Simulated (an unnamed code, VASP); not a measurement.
## One calculation of SnSeS, two programs

File INCAR:

```
SYSTEM = SnSeS
  PREC = Accurate
  ENCUT = 520
  EDIFF = 1E-6
  ISMEAR = 0
  SIGMA = 0.02
  LREAL = .False.
  LASPH = .True.
  NELM = 100
  ALGO = Normal
  ISIF = 2
  LWAVE = .False.
  LCHARG = .False.
  LDIPOL = .True.
  IDIPOL = 3
  DIPOL = 0.5 0.5 0.500
  GGA = PE
  IVDW = 12
  IBRION = 2
  NSW = 60
  EDIFFG = -0.01
```

File KPOINTS:

```
regular mesh
0
Gamma
  9 9 1
  0 0 0
```

Contents of POSCAR:

```
SnSeS
1.0
    3.9323763895      0.0000000000      0.0000000000
   -1.9661881948      3.2433693815      0.0000000000
    0.0000000000      0.0000000000     32.0000000000
Sn S Se
1 1 1
Direct
    0.0000000000      0.0000000000      0.5016379067
    0.3333333333      0.6666666667      0.5473668181
    0.6666666667      0.3333333333      0.4509952752
```

Input for the unnamed code:

```yaml
crystal:
  lattice:
    - [3.9323763895, 0.0, 0.0]
    - [-1.9661881948, 3.2433693815, 0.0]
    - [0.0, 0.0, 32.0]
  atoms:
    - { symbol: Sn, position: [0.0, 0.0, 0.5016379067] }
    - { symbol: S, position: [0.3333333333, 0.6666666667, 0.5473668181] }
    - { symbol: Se, position: [0.6666666667, 0.3333333333, 0.4509952752] }
  periodic: [true, true, false]
basis:
  ecutwfc: 420
kpoints:
  mp_grid: { grid: [9, 9, 1] }
  band_path:
    path:
      - [0, 0, 0]
      - [0.5, 0, 0]
      - [0.333333333333, 0.333333333333, 0]
      - [0, 0, 0]
    npoints: 8
hamiltonian:
  xc: pbe
  dispersion: d3bj
scf:
  occupations: { method: gaussian, width: 0.02 }
output:
  forces: true
  stress: true
  eigenvalues: true
relax:
  adjacent_minimum: "off"
  f_tol: 0.01
  max_steps: 40
```

Change from the starting cell: strain along x +0.050, atoms relaxed.

Alike in both runs: task relaxation of the atoms; functional PBE; dispersion D3(BJ); k mesh 9 × 9 × 1; occupations gaussian, width 0.02 eV; no spin polarisation.

|  | VASP | unnamed code |
| --- | --- | --- |
| version | VASP 6.6.1 | unnamed code |
| potentials or method | VASP PAW PBE potentials, release 64 (Sn_d, S, Se) | scalar-relativistic, plane waves, PAW |
| plane-wave cutoff (eV) | 520 | 420 |
| valence electrons in the cell | 26 | 36 |

```tsv
	VASP	unnamed code	unnamed code less VASP
gap on the k mesh at the Fermi level, each at its own relaxed structure (eV)	0.84	0.84	+0.009
```

VASP's potentials hold 26 valence electrons a cell and the unnamed code's 36, so a difference there can come from the potentials and not from the codes. The unnamed code's warnings: stress scf threshold loose.
